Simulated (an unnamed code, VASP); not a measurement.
## Ru in VASP and in the unnamed code

The input INCAR:

```
SYSTEM = Ru
PREC = Accurate
ENCUT = 520
EDIFF = 1E-7
ISMEAR = -1
SIGMA = 0.1
LREAL = .False.
LASPH = .True.
NELM = 100
ALGO = Normal
ISIF = 2
LWAVE = .False.
LCHARG = .False.
GGA = CA
NBANDS = 13
```

The input KPOINTS:

```
regular mesh
0
Gamma
  14 14 14
  0 0 0
```

POSCAR

```
Ru
1.0
    2.4642137828      0.0000000000      0.0000000000
    0.0000000000      2.4642137828      0.0000000000
    0.0000000000      0.0000000000      2.4642137828
Ru
1
Direct
    0.0000000000      0.0000000000      0.0000000000
```

Input for the unnamed code:

```yaml
crystal:
  lattice:
    - [2.4642137828, 0.0, 0.0]
    - [0.0, 2.4642137828, 0.0]
    - [0.0, 0.0, 2.4642137828]
  atoms:
    - { symbol: Ru, position: [0.0, 0.0, 0.0] }
hamiltonian:
  xc: lda
  pseudopotentials:
    kind: paw
    paw:
      Ru: "pseudopotentials/Ru.paw"
basis:
  ecutwfc: 420
  fft_grid_basis: typed
kpoints:
  mp_grid: { grid: [14, 14, 14], shift: [0, 0, 0] }
magnetization:
  spin_polarized: false
scf:
  occupations: { method: fermi_dirac, width: 0.1 }
  lower_state_search: "off"
output:
  stress: true
  write_density: true
  write_potential: true
  elf: true
  volumetric_format: npy
```

Alike in both runs: task single point; functional LDA; k mesh 14 × 14 × 14; occupations fermi-dirac, width 0.1 eV; no spin polarisation.

|  | VASP | unnamed code |
| --- | --- | --- |
| version | VASP 6.6.1 | unnamed code |
| potentials or method | VASP PAW LDA potentials, release 64 (Ru_pv), cutoff 520 eV | plane waves (420 eV) with PAW, scalar-relativistic |
| valence electrons in the cell | 14 | 16 |

The unnamed code gave:

| Property | Result |
| --- | --- |
| pressure (GPa) | 0.2 |

Question: What did VASP give for the same quantities?

Answer: Pressure (GPa): 1.1.

LDA's correlation is that of Perdew and Zunger in VASP and of Perdew and Wang (1992) in the unnamed code. VASP's potentials hold 14 valence electrons a cell and the unnamed code's 16, so a difference there can come from the potentials and not from the codes.

Time and hardware:

- unnamed code: 1 s of wall time on 2 threads of an Arm Neoverse V2, started by `dft run input.yaml --threads 2 --pin off --max-ram 5120MiB --backend cpu --events-out ev --progress --plain --runs-dir out`.

Each time is that of a single run on a host shared with other jobs, which can slow it. A time includes anything else that the run computed. The unnamed code was a development build. These times show the scale of the cost.
